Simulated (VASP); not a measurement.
Set up this calculation in VASP 6.6.1, as the native input.

- Task: single point
- Functional: PBE
- Potentials or basis: VASP PAW PBE potentials, release 64 (Mg, Se)
- Cutoff: 600 eV
- k mesh: 4 × 4 × 4
- Occupations: gaussian, width 0.15 eV
- Spin: no spin polarisation
- Dipole correction: no
- Further INCAR settings: ALGO = Normal; EDIFF = 1e-06; NBANDS = 11

The structure of MgSe lies in POSCAR:

```
MgSe
1.0
    1.9490814242      1.1253026850      3.1840651146
   -1.9490814242      1.1253026850      3.1840651146
    0.0000000000     -2.2506053699      3.1840651146
Mg Se
1 1
Direct
    0.0000000000      0.0000000000      0.0000000000
    0.5000000000      0.5000000000      0.5000000000
```

One way to write it, as run:

INCAR

```
SYSTEM = MgSe
ALGO = Normal ; EDIFF = 1E-6
ENCUT = 600 ; GGA = PE
GGA_COMPAT = .False. ; ISIF = 2
ISMEAR = 0 ; LASPH = .True.
LCHARG = .False. ; LREAL = .False.
LWAVE = .False. ; NBANDS = 11
NELM = 120 ; PREC = Accurate
SIGMA = 0.15
```

KPOINTS

```
k-points
0
Gamma
  4 4 4
  0 0 0
```

Potentials or basis: VASP PAW PBE potentials, release 64 (Mg, Se).

Run with:

```console
$ cat potpaw_PBE.64/Mg/POTCAR potpaw_PBE.64/Se/POTCAR > POTCAR
$ mpirun -np 1 vasp_std > vasp.out
```

It gave:

```json
{
 "Pressure": "0.1 GPa",
 "Band gap on the k mesh": "1.71 eV, indirect (least direct gap 2.36 eV)"
}
```

Caveat: the k points lie up to 0.49 Å⁻¹ apart.

Wall time 6.7 s on 1 thread of Intel(R) Xeon(R) Platinum 8559C (Emerald Rapids), with other jobs on the host, peak memory 0.16 GiB.
